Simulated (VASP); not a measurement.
Crystal: SbAu2.

```
Sb Au
1.0
     4.01817    0.00000    0.00000
    -2.00908    3.47983    0.00000
     0.00000    0.00000    4.33855
Sb Au
1 2
Direct
  0.00000 0.00000 0.00000
  0.33333 0.66667 0.50000
  0.66667 0.33333 0.50000
```

| Property | Result |
| --- | --- |
| Program | VASP 6.6.1 |
| Task | relaxation of cell and atoms |
| Functional | PBE |
| Potentials or basis | VASP PAW PBE potentials, release 64 (Sb, Au) |
| Cutoff | 600 eV |
| k mesh | 6 × 6 × 4 |
| Occupations | gaussian, width 0.1 eV |
| Spin | no spin polarisation |

At the start: pressure 39.4 GPa; volume 20.22 Å³/atom.

Q: How do energy, volume and symmetry change on relaxing?

A: Over 11 steps the energy falls by 996.7 meV/atom and the volume is 22.06 Å³/atom (+9.1 %); space group P6/mmm (No. 191, to 0.1 Å) before and after.

The path:
| step | energy change (eV) | largest force (eV/Å) | pressure (GPa) | volume (Å³) |
| --- | --- | --- | --- | --- |
| 1 | 0.0000 | 0.0000 | 39.42 | 60.66 |
| 2 | -0.0244 | 0.0000 | -11.79 | 112.26 |
| 3 | -2.3024 | 0.0000 | -6.07 | 79.82 |
| 4 | -2.3278 | 0.0000 | -4.70 | 78.29 |
| 5 | -2.3337 | 0.0000 | -3.52 | 77.13 |
| 6 | -2.6799 | 0.0000 | -2.66 | 72.77 |
| 7 | -2.9846 | 0.0000 | 0.92 | 65.79 |
| 8 | -2.9853 | 0.0000 | 1.54 | 65.17 |
| 9 | -2.9857 | 0.0000 | 1.30 | 65.42 |
| 10 | -2.9846 | 0.0000 | -1.46 | 67.04 |
| 11 | -2.9902 | 0.0000 | -0.06 | 66.17 |

Final structure:
```
Sb Au
1.0
     4.66130    0.00000    0.00000
    -2.33065    4.03680    0.00000
     0.00000    0.00000    3.51666
Sb Au
1 2
Cartesian
  0.0000 0.0000 0.0000
  0.0000 2.6912 1.7583
  2.3307 1.3456 1.7583
```

Caveat: the k points lie up to 0.45 Å⁻¹ apart in the final cell, too coarse for converged energies and pressures of a metal; a cell axis changed by over 15 % at a fixed basis, so the end point is rough.

The PBE cell relaxation behind this (3 atoms in its input) needed 80 s on one MPI rank of AMD EPYC 9R45 (Zen 5). Command: `mpirun -np 1 vasp_std > vasp.out`. The host was shared, so the time is rough.
